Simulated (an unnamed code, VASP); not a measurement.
## ZnO: VASP beside the unnamed code

Contents of INCAR:

```
SYSTEM = ZnO
ALGO = Normal
EDIFF = 1E-7
EDIFFG = -0.002
ENCUT = 520
GGA = PS
GGA_COMPAT = .False.
IBRION = 2
ISIF = 2
ISMEAR = 0
LASPH = .True.
LCHARG = .False.
LREAL = .False.
LWAVE = .False.
NELM = 120
NELMIN = 4
NSW = 60
PREC = Accurate
SIGMA = 0.02
```

File KPOINTS:

```
k-points
0
Gamma
  9 9 4
  0 0 0
```

The input POSCAR:

```
ZnO
1.0
    3.2179207091      0.0000000000      0.0000000000
   -1.6089603546      2.7868010815      0.0000000000
    0.0000000000      0.0000000000      5.2924157721
Zn O
2 2
Direct
    0.3333333333      0.6666666667      0.0015311338
    0.6666666667      0.3333333333      0.5015311338
    0.3333333333      0.6666666667      0.3804688662
    0.6666666667      0.3333333333      0.8804688662
```

Input for the unnamed code:

```yaml
crystal:
  lattice:
    - [3.2179207091, 0.0, 0.0]
    - [-1.6089603546, 2.7868010815, 0.0]
    - [0.0, 0.0, 5.2924157721]
  atoms:
    - { symbol: Zn, position: [0.3333333333, 0.6666666667, 0.0015311338] }
    - { symbol: Zn, position: [0.6666666667, 0.3333333333, 0.5015311338] }
    - { symbol: O, position: [0.3333333333, 0.6666666667, 0.3804688662] }
    - { symbol: O, position: [0.6666666667, 0.3333333333, 0.8804688662] }
basis:
  ecutwfc: 420
kpoints:
  mp_grid: { grid: [9, 9, 4] }
hamiltonian:
  xc: pbesol
scf:
  occupations: { method: gaussian, width: 0.02 }
output:
  forces: true
  stress: true
  eigenvalues: true
relax:
  adjacent_minimum: "off"
  f_tol: 0.002
  max_steps: 40
```

Change from the starting cell: strained cell.

Alike in both runs: task relaxation of the atoms; functional PBEsol; k mesh 9 × 9 × 4; occupations gaussian, width 0.02 eV; no spin polarisation.

```csv
,VASP,unnamed code
version,VASP 6.6.1,unnamed code
potentials or method,"VASP PAW PBE potentials, release 64 (Zn, O)","scalar-relativistic, plane waves, PAW"
plane-wave cutoff (eV),520,420
valence electrons in the cell,36,36
```

The unnamed code gave:

* gap on the k mesh at the Fermi level, each at its own relaxed structure (eV): 0.67

Q: What did VASP give for the same quantities?

A: gap on the k mesh at the Fermi level, each at its own relaxed structure (eV): 0.65.

VASP's potentials were made for PBE, not for PBEsol. The unnamed code's warnings: stress scf threshold loose.

Cost of the runs:

|  | VASP | unnamed code |
| --- | --- | --- |
| wall time | not given | 2 s |
| run on | 1 core | 8 threads |
| processor | virtual AMD Turin | Intel Xeon Platinum 8488C (Sapphire Rapids) |
| launch command | `mpirun -np 1 vasp_std > vasp.out` | `dft run input.yaml --threads 8 --pin off --max-ram 22528MiB --backend cpu --events-out ev --progress --plain --runs-dir out` |

Each time is that of a single run on a host shared with other jobs, which can slow it. The unnamed code's time covers its whole relaxation, of 4 steps. The unnamed code was a development build. These times show the scale of the cost.
